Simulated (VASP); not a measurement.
# PbS (I4/mmm) in VASP: notebook

Runs on PbS. Level: PBE. Tasks: single point.

All numbers are computed with VASP 6.6.1; they aren't measurements. Logs are shortened: lines on timing, memory, paths and dates and some standing lists are left out, and cuts for length are marked.

## 1. The cell of the first run

It takes space group I4/mmm (No. 139, tetragonal). Conventional cell: a = 4.323 Å, b = 4.323 Å, c = 5.886 Å, α = 90.00°, β = 90.00°, γ = 90.00°. Pb (site symmetry 4/mmm) has 6 S at 2.94 to 3.06 Å within 3.9 Å. S (site symmetry 4/mmm) has 6 Pb at 2.94 to 3.06 Å within 3.9 Å.

## 2. Single point, PBE

File INCAR:

```
SYSTEM = PbS
  PREC = Accurate
  ENCUT = 500
  EDIFF = 1E-6
  ISMEAR = 0
  SIGMA = 0.1
  LREAL = .FALSE.
  LASPH = .TRUE.
  NELM = 120
  ALGO = Normal
  ISIF = 2
  LWAVE = .FALSE.
  LCHARG = .FALSE.
  GGA = PE
  NBANDS = 28
  GGA_COMPAT = .FALSE.
```

File KPOINTS:

```
regular mesh
0
G
  4 4 4
  0 0 0
```

File POSCAR:

```
PbS
1.0
    4.3230322712      0.0000000000      0.0000000000
    0.0000000000      4.3230322712      0.0000000000
    0.0000000000      0.0000000000      5.8857757545
Pb S
2 2
Direct
    0.0000000000      0.0000000000      0.0000000000
    0.5000000000      0.5000000000      0.5000000000
    0.5000000000      0.5000000000      0.0000000000
    0.0000000000      0.0000000000      0.5000000000
```

Potentials or basis: VASP PAW PBE potentials, release 64 (Pb_d, S).

Run with:

```console
$ cat potpaw_PBE.64/Pb_d/POTCAR potpaw_PBE.64/S/POTCAR > POTCAR
$ mpirun -np 1 vasp_std > vasp.out
```

OUTCAR:

```text
SYSTEM = PbS
   PREC = Accurate
   ENCUT = 500
   EDIFF = 1E-6
   ISMEAR = 0
   LREAL = .FALSE.
   LASPH = .TRUE.
   NELM = 120
   ISIF = 2
   GGA = PE

 ion  position               nearest neighbor table
   1  0.000  0.000  0.000-   4 2.94   4 2.94   3 3.06   3 3.06   3 3.06   3 3.06
   2  0.500  0.500  0.500-   3 2.94   3 2.94   4 3.06   4 3.06   4 3.06   4 3.06
   3  0.500  0.500  0.000-   2 2.94   2 2.94   1 3.06   1 3.06   1 3.06   1 3.06
   4  0.000  0.000  0.500-   1 2.94   1 2.94   2 3.06   2 3.06   2 3.06   2 3.06

  LATTYP: Found a simple tetragonal cell.
 ALAT       =     4.3230322712
 C/A-ratio  =     1.3614924399

  Lattice vectors:

 A1 = (   4.3230322712,   0.0000000000,   0.0000000000)
 A2 = (   0.0000000000,   4.3230322712,   0.0000000000)
 A3 = (   0.0000000000,   0.0000000000,   5.8857757545)

Analysis of symmetry for initial positions (statically):
=====================================================================
 Subroutine PRICEL returns following result:

  LATTYP: Found a body centered tetragonal cell.
 ALAT       =     4.3230322712
 C/A-ratio  =     1.3614924399

  Lattice vectors:

 A1 = (  -2.1615161356,  -2.1615161356,  -2.9428878772)
 A2 = (   2.1615161356,   2.1615161356,  -2.9428878773)
 A3 = (   2.1615161356,  -2.1615161356,   2.9428878772)

   2 primitive cells build up your supercell.

 Routine SETGRP: Setting up the symmetry group for a
 simple tetragonal supercell.

 Subroutine GETGRP returns: Found 16 space group operations
 (whereof 16 operations were pure point group operations)
 out of a pool of 16 trial point group operations.

The static configuration has the point symmetry D_4h.

Analysis of symmetry for dynamics (positions and initial velocities):
=====================================================================
 Subroutine PRICEL returns following result:

  LATTYP: Found a body centered tetragonal cell.
 ALAT       =     4.3230322712
 C/A-ratio  =     1.3614924399

  Lattice vectors:

 A1 = (  -2.1615161356,  -2.1615161356,  -2.9428878772)
 A2 = (   2.1615161356,   2.1615161356,  -2.9428878773)
 A3 = (   2.1615161356,  -2.1615161356,   2.9428878772)

   2 primitive cells build up your supercell.

 Routine SETGRP: Setting up the symmetry group for a
 simple tetragonal supercell.

 Subroutine GETGRP returns: Found 16 space group operations
 (whereof 16 operations were pure point group operations)
 out of a pool of 16 trial point group operations.

The dynamic configuration has the point symmetry D_4h.

 Subroutine INISYM returns: Found 16 space group operations
 (whereof 16 operations are pure point group operations),
 and found     2 'primitive' translations

----------------------------------------------------------------------------------------

                                     Primitive cell

  volume of cell :      54.9985

  direct lattice vectors                    reciprocal lattice vectors
    -2.161516136 -2.161516136 -2.942887877    -0.000000000 -0.231319115 -0.169901138
     2.161516136  2.161516136 -2.942887877     0.231319115 -0.000000000 -0.169901138
     2.161516136 -2.161516136  2.942887877     0.231319115 -0.231319115  0.000000000

  length of vectors
     4.243217301  4.243217301  4.243217301     0.287010331  0.287010331  0.327134630

  position of ions in fractional coordinates (direct lattice)
     0.000000000  0.000000000  0.000000000
     0.500000000  0.500000000  0.000000000

  ion indices of the primitive-cell ions
   primitive index   ion index
                 1           1
                 2           4

----------------------------------------------------------------------------------------

 KPOINTS: regular mesh

Automatic generation of k-mesh.
 Grid dimensions read from file:
 generate k-points for:    4    4    4

 Generating k-lattice:

  Cartesian coordinates                     Fractional coordinates (reciprocal lattice)
     0.057829779  0.000000000  0.000000000     0.250000000  0.000000000  0.000000000
     0.000000000  0.057829779  0.000000000     0.000000000  0.250000000  0.000000000
     0.000000000  0.000000000  0.042475285     0.000000000  0.000000000  0.250000000

  Length of vectors
     0.057829779  0.057829779  0.042475285

  Shift w.r.t. Gamma in fractional coordinates (k-lattice)
     0.000000000  0.000000000  0.000000000

 Subroutine IBZKPT returns following result:
 ===========================================

 Found     18 irreducible k-points:

 Following reciprocal coordinates:
            Coordinates               Weight
  0.000000  0.000000  0.000000      1.000000
  0.250000  0.000000  0.000000      4.000000
  0.500000  0.000000  0.000000      2.000000
  0.250000  0.250000  0.000000      4.000000
  0.500000  0.250000  0.000000      4.000000
  0.500000  0.500000  0.000000      1.000000
[... 10 lines left out ...]
  0.500000  0.250000  0.500000      4.000000
  0.500000  0.500000  0.500000      1.000000
   k-points           NKPTS =     18   k-points in BZ     NKDIM =     18   number of bands    NBANDS=     28
   number of dos      NEDOS =    301   number of ions     NIONS =      4
   total plane-waves  NPLWV =  49152
   dimension x,y,z NGX =    32 NGY =   32 NGZ =   48
   dimension x,y,z NGXF=    64 NGYF=   64 NGZF=   96
   ions per type =               2   2
   NGX,Y,Z   is equivalent  to a cutoff of  12.31, 12.31, 13.56 a.u.
   NGXF,Y,Z  is equivalent  to a cutoff of  24.61, 24.61, 27.12 a.u.
 SYSTEM =  PbS
   PREC   = accura    normal or accurate (medium, high low for compatibility)
   ISTART =      0    job   : 0-new  1-cont  2-samecut
   ICHARG =      2    charge: 1-file 2-atom 10-const
   ISPIN  =      1    spin polarized calculation?
   LNONCOLLINEAR =      F non collinear calculations
   LSORBIT =      F    spin-orbit coupling
   LASPH  =      T    aspherical Exc in radial PAW
   ENCUT  =  500.0 eV  36.75 Ry    6.06 a.u.   7.88  7.88 10.73*2*pi/ulx,y,z
   NELM   =    120;   NELMIN=  2; NELMDL= -5     # of ELM steps
   EDIFF  = 0.1E-05   stopping-criterion for ELM
   LREAL  =      F    real-space projection
   EDIFFG = 0.1E-04   stopping-criterion for IOM
   NSW    =      0    number of steps for IOM
   IBRION =     -1    ionic relax: 0-MD 1-quasi-New 2-CG
   NFREE  =      0    steps in history (QN), initial steepest desc. (CG)
   ISIF   =      2    stress and relaxation
   ISYM   =      2    0-nonsym 1-usesym 2-fastsym
   POTIM  = 0.5000    time-step for ionic-motion
   TEBEG  =    0.0;   TEEND  =   0.0 temperature during run
   PSTRESS=    0.0 pullay stress
   NELECT =      40.0000    total number of electrons
   NUPDOWN=      -1.0000    fix difference up-down
   EMIN   =  10.00;   EMAX   =-10.00  energy-range for DOS
   EFERMI =   0.00;   METHOD = LEGACY
   ISMEAR =     0;   SIGMA  =   0.10  broadening in eV -4-tet -1-fermi 0-gaus
   EFERMI_NEDOS =   21; number of points for ismear=-14 and -15
   IALGO  =     38    algorithm
   IMIX   =      4    mixing-type and parameters
     AMIX     =   0.40;   BMIX     =  1.00
     AMIX_MAG =   1.60;   BMIX_MAG =  1.00
  volume/ion in A,a.u.               =      27.50       185.57
  Fermi-wavevector in a.u.,A,eV,Ry     =   1.168516  2.208175 18.577793  1.365429
  Thomas-Fermi vector in A             =   2.305001
   LORBIT       =      0    0 simple, 1 ext, 2 COOP (PROOUT), +10 PAW based schemes
   GGA     = PE    functional components
   LHFCALC =     F    Hartree Fock is set to
   AEXX    =    0.0000 exact exchange contribution
   IVDW    =     0    specifies the selected vdW correction
   LEPSILON=     F    determine dielectric tensor
   LRPA    =     F    only Hartree local field effects (RPA)
 non-spin polarized calculation
 Gauss-broadening in eV      SIGMA  =   0.10
  energy-cutoff  :      500.00
  volume of cell :      110.00
 maximum number of plane-waves:      2816
 NGX is ok and might be reduce to    32

 number of electron      40.0000004 magnetization

 Free energy of the ion-electron system (eV)
  ---------------------------------------------------
  ext. energy  EPLUGINS =         0.00000000
  ---------------------------------------------------
  free energy    TOTEN  =       -17.47029258 eV

  energy without entropy =      -17.47028076  energy(sigma->0) =      -17.47028667

 E-fermi :   5.3802     XC(G=0):  -9.4336

 val. band max:        5.1273441027   @ k =   0.5000   0.0000   0.5000
 cond. band min:       5.6329632948   @ k =   0.5000   0.0000   0.5000
 fundamental gap:      0.5056191921
 Fermi energy:         5.3801536936

 k-point     1 :       0.0000    0.0000    0.0000
  band No.  band energies     occupation
      1     -11.6984      2.00000
      2     -11.6299      2.00000
      3     -11.6074      2.00000
      4     -11.5957      2.00000
      5     -11.5957      2.00000
      6     -11.5957      2.00000
[... 20 lines left out ...]
     27      10.8433      0.00000
     28      11.9407      0.00000

 k-point     2 :       0.2500    0.0000    0.0000
  band No.  band energies     occupation
      1     -11.6691      2.00000
      2     -11.6133      2.00000
      3     -11.6018      2.00000
      4     -11.6011      2.00000
      5     -11.5933      2.00000
      6     -11.5874      2.00000
[... 20 lines left out ...]
     27      11.2451      0.00000
     28      12.3168      0.00000

 k-point     3 :       0.5000    0.0000    0.0000
  band No.  band energies     occupation
      1     -11.6206      2.00000
      2     -11.6206      2.00000
      3     -11.6029      2.00000
      4     -11.6029      2.00000
      5     -11.5848      2.00000
      6     -11.5848      2.00000
[... 20 lines left out ...]
     27      13.4571      0.00000
     28      13.4571      0.00000

 k-point     4 :       0.2500    0.2500    0.0000
  band No.  band energies     occupation
      1     -11.6682      2.00000
      2     -11.6338      2.00000
      3     -11.6053      2.00000
      4     -11.5992      2.00000
      5     -11.5876      2.00000
      6     -11.5839      2.00000
[... 392 lines left out ...]
     27      13.4447      0.00000
     28      13.4447      0.00000

 k-point    17 :       0.5000    0.2500    0.5000
  band No.  band energies     occupation
      1     -11.6379      2.00000
      2     -11.6379      2.00000
      3     -11.5903      2.00000
      4     -11.5903      2.00000
      5     -11.5879      2.00000
      6     -11.5879      2.00000
[... 20 lines left out ...]
     27      13.3562      0.00000
     28      13.3563      0.00000

 k-point    18 :       0.5000    0.5000    0.5000
  band No.  band energies     occupation
      1     -11.6619      2.00000
      2     -11.6619      2.00000
      3     -11.5790      2.00000
      4     -11.5790      2.00000
      5     -11.5790      2.00000
      6     -11.5790      2.00000
[... 20 lines left out ...]
     27      13.4262      0.00000
     28      13.4262      0.00000

------------------------ aborting loop because EDIFF is reached ----------------------------------------

  FORCE on cell =-STRESS in cart. coord.  units (eV):
  Direction    XX          YY          ZZ          XY          YZ          ZX
  --------------------------------------------------------------------------------------
  -------------------------------------------------------------------------------------
  Total       -1.3206686     -1.3206686      1.6660717      0.0000000     -0.0000000      0.0000000
  in kB      -19.2363988    -19.2363988     24.2674200      0.0000000     -0.0000000      0.0000000
  external PRESSURE =      -4.7351259 kB  Pullay stress =       0.0000000 kB

 VOLUME and BASIS-vectors are now :
 -----------------------------------------------------------------------------
  energy-cutoff  :      500.00
  volume of cell :      110.00
      direct lattice vectors                 reciprocal lattice vectors
     4.323032271  0.000000000  0.000000000     0.231319115  0.000000000  0.000000000
     0.000000000  4.323032271  0.000000000     0.000000000  0.231319115  0.000000000
     0.000000000  0.000000000  5.885775755     0.000000000  0.000000000  0.169901138

 POSITION                                       TOTAL-FORCE (eV/Angst)
 -----------------------------------------------------------------------------------
      0.00000      0.00000      0.00000        -0.000000     -0.000000     -0.000000
      2.16152      2.16152      2.94289        -0.000000     -0.000000      0.000000
      2.16152      2.16152      0.00000         0.000000      0.000000     -0.000000
      0.00000      0.00000      2.94289        -0.000000     -0.000000     -0.000000
 -----------------------------------------------------------------------------------
    total drift:                                0.000000      0.000000     -0.000000

  FREE ENERGIE OF THE ION-ELECTRON SYSTEM (eV)
  ---------------------------------------------------
  free  energy   TOTEN  =       -17.4702925766 eV

  energy  without entropy=      -17.4702807559  energy(sigma->0) =      -17.47028667
```

It took 29 s on 1 thread of Intel Xeon 8259CL, shared host; peak memory 0.22 GiB.

Results:

| Quantity | Value |
| --- | --- |
| Free energy | -17.4703 eV |
| Pressure | -0.5 GPa |
| Band gap on the k mesh | 0.51 eV |

Levels at points of the mesh, in eV from the valence-band top:
| k point | band 17 | band 18 | band 19 | band 20 | band 21 | band 22 | band 23 | band 24 |
| --- | --- | --- | --- | --- | --- | --- | --- | --- |
| (0.00, 0.00, 0.00) | -3.13 | -2.10 | -1.80 | -1.80 | 4.01 | 4.81 | 4.81 | 5.37 |
| (0.50, 0.00, 0.00) | -1.72 | -1.72 | -0.91 | -0.91 | 1.52 | 1.52 | 2.51 | 2.51 |
| (0.50, 0.50, 0.00) | -3.25 | -3.25 | -2.87 | -2.87 | 4.16 | 4.16 | 5.19 | 5.19 |
| (0.00, 0.00, 0.50) | -2.49 | -2.49 | -1.27 | -1.27 | 2.53 | 2.53 | 4.59 | 4.59 |
| (0.50, 0.00, 0.50) | -1.52 | -1.52 | 0.00 | 0.00 | 0.51 | 0.51 | 1.98 | 1.98 |
| (0.50, 0.50, 0.50) | -3.91 | -3.91 | -0.71 | -0.71 | 2.39 | 2.39 | 4.49 | 4.49 |

Caveat: spin-orbit coupling is left out, which moves the levels of the heavy elements.

## 3. Single point, PBE

File INCAR:

```
SYSTEM = PbS
PREC = Accurate ; ENCUT = 500
EDIFF = 1E-6 ; ISMEAR = 0
SIGMA = 0.02 ; LREAL = .FALSE.
LASPH = .TRUE. ; NELM = 120
ALGO = Normal ; ISIF = 2
LWAVE = .FALSE. ; LCHARG = .FALSE.
GGA = PE ; NBANDS = 28
GGA_COMPAT = .FALSE.
```

File KPOINTS:

```
regular mesh
0
G
  8 8 6
  0 0 0
```

POSCAR is that of step 2.

Potentials or basis: VASP PAW PBE potentials, release 64 (Pb_d, S).

Run with:

```console
$ cat potpaw_PBE.64/Pb_d/POTCAR potpaw_PBE.64/S/POTCAR > POTCAR
$ mpirun -np 1 vasp_std > vasp.out
```

OUTCAR:

```text
SYSTEM = PbS
   PREC = Accurate
   ENCUT = 500
   EDIFF = 1E-6
   ISMEAR = 0
   LREAL = .FALSE.
   LASPH = .TRUE.
   NELM = 120
   ISIF = 2
   GGA = PE

 ion  position               nearest neighbor table
   1  0.000  0.000  0.000-   4 2.94   4 2.94   3 3.06   3 3.06   3 3.06   3 3.06
   2  0.500  0.500  0.500-   3 2.94   3 2.94   4 3.06   4 3.06   4 3.06   4 3.06
   3  0.500  0.500  0.000-   2 2.94   2 2.94   1 3.06   1 3.06   1 3.06   1 3.06
   4  0.000  0.000  0.500-   1 2.94   1 2.94   2 3.06   2 3.06   2 3.06   2 3.06

  LATTYP: Found a simple tetragonal cell.
 ALAT       =     4.3230322712
[... 962 lines left out ...]
  --------------------------------------------------------------------------------------
  -------------------------------------------------------------------------------------
  Total       -1.3454975     -1.3454975      1.5367029      0.0000000      0.0000000      0.0000000
  in kB      -19.5980479    -19.5980479     22.3830787      0.0000000      0.0000000      0.0000000
  external PRESSURE =      -5.6043391 kB  Pullay stress =       0.0000000 kB

 VOLUME and BASIS-vectors are now :
 -----------------------------------------------------------------------------
  energy-cutoff  :      500.00
  volume of cell :      110.00
      direct lattice vectors                 reciprocal lattice vectors
     4.323032271  0.000000000  0.000000000     0.231319115  0.000000000  0.000000000
     0.000000000  4.323032271  0.000000000     0.000000000  0.231319115  0.000000000
     0.000000000  0.000000000  5.885775755     0.000000000  0.000000000  0.169901138

 POSITION                                       TOTAL-FORCE (eV/Angst)
 -----------------------------------------------------------------------------------
      0.00000      0.00000      0.00000        -0.000000      0.000000     -0.000000
      2.16152      2.16152      2.94289        -0.000000     -0.000000      0.000000
      2.16152      2.16152      0.00000         0.000000      0.000000     -0.000000
      0.00000      0.00000      2.94289        -0.000000      0.000000     -0.000000
 -----------------------------------------------------------------------------------
    total drift:                                0.000000      0.000000     -0.000000

  FREE ENERGIE OF THE ION-ELECTRON SYSTEM (eV)
  ---------------------------------------------------
  free  energy   TOTEN  =       -17.4997704511 eV

  energy  without entropy=      -17.4997704511  energy(sigma->0) =      -17.49977045
```

stdout:

```text
POSCAR found type information on POSCAR PbS
 POSCAR found :  2 types and       4 ions
 scaLAPACK will be used
 LDA part: xc-table for (Slater+PW92), standard interpolation
 POSCAR, INCAR and KPOINTS ok, starting setup
 FFT: planning ... GRIDC
 FFT: planning ... GRID_SOFT
 FFT: planning ... GRID
 WAVECAR not read
 entering main loop
```

Wall time 98 s (1 thread of Intel Xeon 8259CL, shared host); peak memory 0.3 GiB.

What came out:

```
Free energy            : -17.4998 eV
Pressure               : -0.6 GPa
Band gap on the k mesh : 0.51 eV
```

Stress tensor (GPa, compression positive):
```
-1.96  0.00  0.00
 0.00 -1.96  0.00
 0.00  0.00  2.24
```

Caveat: spin-orbit coupling is left out, which moves the levels of the heavy elements. A k mesh can miss the band edges.
